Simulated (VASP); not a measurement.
Input of a VASP 6.6.1 run:

File INCAR:

```
SYSTEM = Na4AgS3
PREC     = Accurate       ! precision mode
ENCUT    = 500            ! plane-wave cutoff, eV
EDIFF    = 1E-6           ! SCF threshold, eV
ISMEAR   = 0              ! smearing method
SIGMA    = 0.15           ! smearing width, eV
LREAL    = .FALSE.        ! projectors in reciprocal space
LASPH    = .TRUE.         ! aspherical terms in the spheres
NELM     = 120            ! most SCF steps
ALGO     = Normal         ! electronic algorithm
ISIF     = 2              ! what is computed and relaxed
LWAVE    = .FALSE.        ! write WAVECAR
LCHARG   = .FALSE.        ! write CHGCAR
GGA      = PE             ! functional
NBANDS   = 38             ! bands
GGA_COMPAT= .FALSE.
```

Contents of KPOINTS:

```
regular mesh
0
G
  3 3 3
  0 0 0
```

The input POSCAR:

```
Na4AgS3
1.0
    2.2655576253      1.3080203034      9.8102306681
   -2.2655576253      1.3080203034      9.8102306681
    0.0000000000     -2.6160406110      9.8102306676
Na Ag S
4 1 3
Direct
    0.8997808630      0.8997808630      0.8997808630
    0.1002191370      0.1002191370      0.1002191370
    0.6981993456      0.6981993456      0.6981993456
    0.3018006544      0.3018006544      0.3018006544
    0.5000000000      0.5000000000      0.5000000000
    0.7949539343      0.7949539343      0.7949539343
    0.2050460657      0.2050460657      0.2050460657
    0.0000000000      0.0000000000      0.0000000000
```

Potentials or basis: VASP PAW PBE potentials, release 64 (Na_pv, Ag, S).

Run with:

```console
$ cat potpaw_PBE.64/Na_pv/POTCAR potpaw_PBE.64/Ag/POTCAR potpaw_PBE.64/S/POTCAR > POTCAR
$ mpirun -np 1 vasp_std > vasp.out
```

**Question.** Predict the pressure.

**Answer.** 0.4 GPa.

**Question.** What does it give for the band gap on the k mesh?

**Answer.** Zero (an odd number of electrons rules out a gap without spin polarisation).

Stress tensor (GPa, compression positive):
```
0.48 0.00 0.00
0.00 0.48 0.00
0.00 0.00 0.26
```

Caveat: the k points lie up to 0.54 Å⁻¹ apart, too coarse for converged energies and pressures of a metal.

Timing: the PBE single point behind this (8 atoms in its input) needed 5 min of wall time on one MPI rank of Intel Xeon (Emerald Rapids). The host was shared, so the time is rough.
